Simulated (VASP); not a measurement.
**OsClF: single point with PBE**

System: OsClF, a slab with vacuum.

```
CELL_PARAMETERS angstrom
3.47529 0.00000 0.00000
-1.73764 3.00969 0.00000
0.00000 0.00000 29.01497
ATOMIC_POSITIONS crystal
Os 0.00000 0.00000 0.31074
F 0.33333 0.66667 0.34582
Cl 0.66667 0.33333 0.27400
```

```yaml
Program: VASP 6.6.1
Task: single point
Functional: PBE
Potentials_or_basis: VASP PAW PBE potentials, release 64 (Os_sv_GW, F, Cl)
Cutoff: 520 eV
k_mesh: 12 × 12 × 1
Occupations: gaussian, width 0.01 eV
Spin: no spin polarisation
Dipole_correction: yes
Further_INCAR_settings: ALGO = Normal; EDIFF = 1e-06; NBANDS = 22; NELMDL = -8
```

| Property | Result |
| --- | --- |
| Largest force | 0.396 eV/Å |
| Band gap on the k mesh | 1.41 eV (least direct gap 1.73 eV) |

Forces in eV/Å, atoms in the order of the input:
```
Os   0.000  0.000 -0.396
F    0.000  0.000  0.348
Cl   0.000  0.000  0.048
```

Levels at points of the mesh, in eV from the valence-band top:
| k point | band 13 | band 14 | band 15 | band 16 | band 17 | band 18 |
| --- | --- | --- | --- | --- | --- | --- |
| (0.00, 0.00, 0.00) | -1.32 | -1.32 | -0.06 | 2.53 | 2.53 | 2.64 |
| (0.50, 0.00, 0.00) | -1.14 | -0.45 | -0.33 | 1.47 | 2.35 | 4.88 |

It took 2.5 min on 1 thread of Intel(R) Xeon(R) 6975P-C (Granite Rapids), on a shared host, peak memory 0.49 GiB.

Caveat: spin-orbit coupling is left out, which moves the levels of the heavy elements.
